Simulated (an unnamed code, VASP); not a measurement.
# Two plane-wave programs on BN

```
B N
1.0
     0.00000    1.81500    1.81500
     1.81500    0.00000    1.81500
     1.81500    1.81500    0.00000
B N
1 1
Direct
  0.00000 0.00000 0.00000
  0.25000 0.25000 0.25000
```

Alike in both runs: task single point; functional HSE06; k mesh 6 × 6 × 6; occupations fermi-dirac, width 0.02 eV; no spin polarisation.

|  | VASP | unnamed code |
| --- | --- | --- |
| version | VASP 6.6.1 | unnamed-code development build |
| potentials or method | VASP PAW PBE potentials, release 64 (B, N), cutoff 520 eV | plane waves, PAW datasets (generated soft set 1) |
| valence electrons in the cell | 8 | 8 |

```tsv
	VASP	unnamed code	unnamed code less VASP
gap on the k mesh at the Fermi level (eV)	5.76	5.77	+0.009
```

The unnamed code's warnings: stress scf threshold loose.

The k mesh is coarse, so the values compare programs but aren't converged.

The command was `mpirun -np 1 vasp_std > vasp.out`.
